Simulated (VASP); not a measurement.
Runs of VASP 6.6.1 on AgCl. The structure is that of space group Fm-3m (No. 225), or close to it. The cells are those of the table. 

```csv
task,cell,k mesh,smearing,gap on the mesh (eV),pressure (GPa)
relaxation of cell and atoms,"relaxed from a = 3.922 Å, angles 60.0°, 2 atoms",8 × 8 × 8,gaussian 0.02 eV,0.65,0.0
single point,"a = 3.786 Å, angles 60.0°, 2 atoms",8 × 8 × 8,gaussian 0.02 eV,0.65,0.0
relaxation of cell and atoms,"relaxed from a = 3.786 Å, angles 60.0°, 2 atoms",10 × 10 × 10,gaussian 0.02 eV,0.65,0.0
single point,"a = 3.786 Å, angles 60.0°, 2 atoms",10 × 10 × 10,gaussian 0.02 eV,0.65,0.0
single point,"a = 3.922 Å, angles 60.0°, 2 atoms",6 × 6 × 6,gaussian 0.1 eV,0.64,(a)
```

Alike in all rows: level LDA; potentials or basis VASP PAW LDA potentials, release 64 (Ag, Cl); no spin polarisation; cutoff (eV) 500.

Question: Fill in the values left out.

Answer: (a) -5.6.

Caveats: semilocal functionals underestimate gaps, and a narrow one can read as zero; the relaxation stopped at its first step, so nothing moved (at least some runs); the cell stands under tension (at least some runs).

A k mesh can miss the band edges, and the runs leave out spin-orbit coupling on Ag.

Wall times with 2 atoms in the input: LDA single point (3 runs), 11 to 28 s each; LDA cell relaxation (2 runs), 20 to 42 s each. They ran on one MPI rank of Intel Xeon 8259CL. Launch command: `mpirun -np 1 vasp_std > vasp.out`. Each time covers all that its run computed. The hosts were shared with other jobs.
